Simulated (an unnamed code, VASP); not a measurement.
**Ba2Ir: VASP beside the unnamed code**

```
CELL_PARAMETERS angstrom
5.38487 0.00000 0.00000
-2.69244 4.66343 0.00000
0.00000 0.00000 3.38671
ATOMIC_POSITIONS crystal
Ba 0.33333 0.66667 0.50000
Ba 0.66667 0.33333 0.50000
Ir 0.00000 0.00000 0.00000
```

Alike in both runs: functional PBE; k mesh 12 × 12 × 14; occupations gaussian, width 0.1 eV; no spin polarisation.

The unnamed code relaxed the structure, and its values are those at the end. VASP's run is a single point on that final structure, the one shown.

|  | VASP | unnamed code |
| --- | --- | --- |
| version | VASP 6.6.1 | unnamed code |
| potentials or method | VASP PAW PBE potentials, release 64 (Ba_sv, Ir) | scalar-relativistic, plane waves, PAW |
| plane-wave cutoff (eV) | 520 | 420 |
| valence electrons in the cell | 29 | 37 |

|  | VASP | unnamed code | unnamed code less VASP |
| --- | --- | --- | --- |
| gap on the k mesh at the Fermi level (eV) | none | none | - |
| pressure (GPa) | 2.1 | 0.0 | -2.12 |

A gap of «none» marks a metal or a gap that the smearing closes. The functional is the same, so the differences come from potentials, cutoffs and numerics. VASP's potentials hold 29 valence electrons a cell and the unnamed code's 37, so a difference there can come from the potentials and not from the codes.

Neither program's run includes spin-orbit coupling.

Time and hardware:

|  | VASP | unnamed code |
| --- | --- | --- |
| wall time | not given | 67 s |
| run on | 1 core | 1 thread |
| processor | virtual AMD Turin | Arm Neoverse V2 |
| launch command | `mpirun -np 1 vasp_std > vasp.out` | `dft run input.yaml --threads 1 --pin off --max-ram 2560MiB --backend cpu --events-out ev --progress --plain --runs-dir out` |

Each run was timed once on a host shared with other jobs, which can slow it. The unnamed code's time covers its whole relaxation, of 4 steps. The unnamed code was a development build. These times show the scale of the cost.
